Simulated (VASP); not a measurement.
Ga2SnSe, 4 atoms in the cell. The structure is hexagonal, space group P-6m2 (No. 187). Conventional cell: a = 3.750 Å, b = 3.750 Å, c = 7.562 Å, α = 90.00°, β = 90.00°, γ = 120.00°. Ga (site symmetry 3m) has 3 Se at 2.77 Å and 3 Sn at 2.99 Å and 1 Ga at 3.44 Å within 3.6 Å. Within 3.9 Å of Sn (site symmetry -6m2) lie 6 Ga at 2.99 Å and 6 Sn at 3.75 Å. Se (site symmetry -6m2) has 6 Ga at 2.77 Å within 3.6 Å. The cell was generated, and may not be a known phase.

- Program: VASP 6.6.1
- Task: single point
- Functional: PBE
- Potentials or basis: VASP PAW PBE potentials, release 64 (Ga_d, Sn_d, Se)
- Cutoff: 500 eV
- k mesh: 4 × 4 × 3
- Occupations: gaussian, width 0.15 eV
- Spin: no spin polarisation
- Dipole correction: no
- Further INCAR settings: ALGO = Normal; EDIFF = 1e-06; NBANDS = 31

Potentials or basis: VASP PAW PBE potentials, release 64 (Ga_d, Sn_d, Se).

Command:

```bash
$ cat potpaw_PBE.64/Ga_d/POTCAR potpaw_PBE.64/Sn_d/POTCAR potpaw_PBE.64/Se/POTCAR > POTCAR
$ mpirun -np 1 vasp_std > vasp.out
```

Hardware: 1 thread of Intel(R) Xeon(R) Processor (Emerald Rapids) (shared host).

Question: How long does it take, and how much memory?

Answer: Run time: 26 s on 1 thread of Intel(R) Xeon(R) Processor (Emerald Rapids) (shared host), peak memory 0.2 GiB. Counts: scf iterations 13, k points 8.
